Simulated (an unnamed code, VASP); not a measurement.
Be3NiS4: VASP beside the unnamed code

```
Be Ni S
1.0
     5.30853    0.00000    0.00000
     0.00000    5.30853    0.00000
     0.00000    0.00000    5.30853
Be Ni S
3 1 4
Direct
  0.50000 0.50000 0.00000
  0.50000 0.00000 0.50000
  0.00000 0.50000 0.50000
  0.00000 0.00000 0.00000
  0.26072 0.26072 0.26072
  0.26072 0.73928 0.73928
  0.73928 0.26072 0.73928
  0.73928 0.73928 0.26072
```

Change from the starting cell: species swapped into the Ga4BiAs3 type (P-43m, No. 215).

Alike in both runs: task relaxation of cell and atoms; functional PBE; k mesh 2 × 2 × 2; occupations gaussian, width 0.15 eV; collinear spin.

```csv
,VASP,unnamed code
version,VASP 6.6.1,unnamed code
potentials or method,"VASP PAW PBE potentials, release 64 (Be, Ni, S), cutoff 600 eV","scalar-relativistic, plane waves, PAW"
valence electrons in the cell,40,48
```

```tsv
	VASP	unnamed code	unnamed code less VASP
gap on the k mesh at the Fermi level, each at its own relaxed structure (eV)	none	none	-
net moment per atom (μB)	0.22	0.23	+0.007
size of the moment on the site where the two differ most (μB)	0.10	0.09	-0.011
relaxed volume (Å³/atom)	15.16	15.25	+0.094
relaxed cell length with the largest relative difference (Å)	4.949	4.960	+0.0102
```

Site moments also hang on the region over which each program counts them. A gap of «none» marks a metal or a gap that the smearing closes. VASP's potentials hold 40 valence electrons a cell and the unnamed code's 48, so a difference there can come from the potentials and not from the codes.

The k mesh is coarse, so the values compare programs but aren't converged. Noted on VASP's run: the volume moved by over 15 %.

How long it took:

- unnamed code: 9.2 s of wall time on 1 thread of an Intel Xeon 6975P-C (Granite Rapids), started by `dft run input.yaml --threads 1 --pin off --max-ram 2560MiB --backend cpu --events-out ev --progress --plain --runs-dir out`.

Each run was timed once on a host shared with other jobs, which can slow it. The unnamed code's time covers its whole relaxation, of 5 steps. The unnamed code was a development build. These times show the scale of the cost.
